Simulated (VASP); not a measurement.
A run of VASP 6.6.1 is set up as follows.

File INCAR:

```
  PREC = Accurate
  ENCUT = 520
  EDIFF = 1E-6
  ISMEAR = 1
  SIGMA = 0.1
  LREAL = False
  LASPH = True
  NELM = 120
  ALGO = Normal
  ISIF = 2
  LWAVE = False
  LCHARG = True
  GGA = PS
  LELF = True
  LVHAR = True
  NBANDS = 70
  GGA_COMPAT = False
```

KPOINTS

```
Automatic mesh
0
Gamma
  4 4 4
```

Contents of POSCAR:

```
TaSi6Ni8
1.0
    0.0000000000      3.3970616600      5.5985036000
    5.1384092200      0.0000000000      5.5985036000
    5.1384092200      3.3970616600      0.0000000000
Si Ta Ni
6 1 8
Direct
    0.2935721800      0.3301499600      0.4999743000
    0.7534001800      0.8187745900      0.9975516700
    0.2595545500      0.1718396000      0.0290611700
    0.7618887100      0.6392401400      0.4994747000
    0.6666509400      0.2466499000      0.0897355400
    0.3208196400      0.7430414100      0.9248638900
   -0.1099161500      1.2479265100      0.4000409200
    0.2037050800      0.4713652000      0.0639876900
    0.7551999600      0.9628140100      0.5402049700
    0.3584619500     -0.0084892600      0.5042632800
    0.7667888000      0.5568935700      0.9183412100
    0.0121460700      0.7891022400      0.2242208600
    0.5631582500      0.2615853900      0.7493210500
    0.4451835800      0.7332678100      0.2658498200
    1.0120988300      0.1859467800      0.8121264100
```

Potentials or basis: VASP PAW PBE potentials, release 64 (Si, Ta_pv, Ni).

Launch:

```sh
$ cat potpaw_PBE.64/Si/POTCAR potpaw_PBE.64/Ta_pv/POTCAR potpaw_PBE.64/Ni/POTCAR > POTCAR
$ mpirun -np 1 vasp_std > vasp.out
```

(1) Estimate the band gap on the k mesh.

(2) Estimate the largest force.

Results:

(1) zero (an odd number of electrons rules out a gap without spin polarisation).

(2) 0.110 eV/Å.

Caveat: the PAW data sets were made with another functional, which shifts forces and pressure a little; spin-orbit coupling is left out, which moves the levels of the heavy elements.

Timing: the PBEsol single point behind this (15 atoms in its input) needed 34 min (wall time) on one MPI rank of AMD EPYC 7R13. The host was shared, so the time is rough.
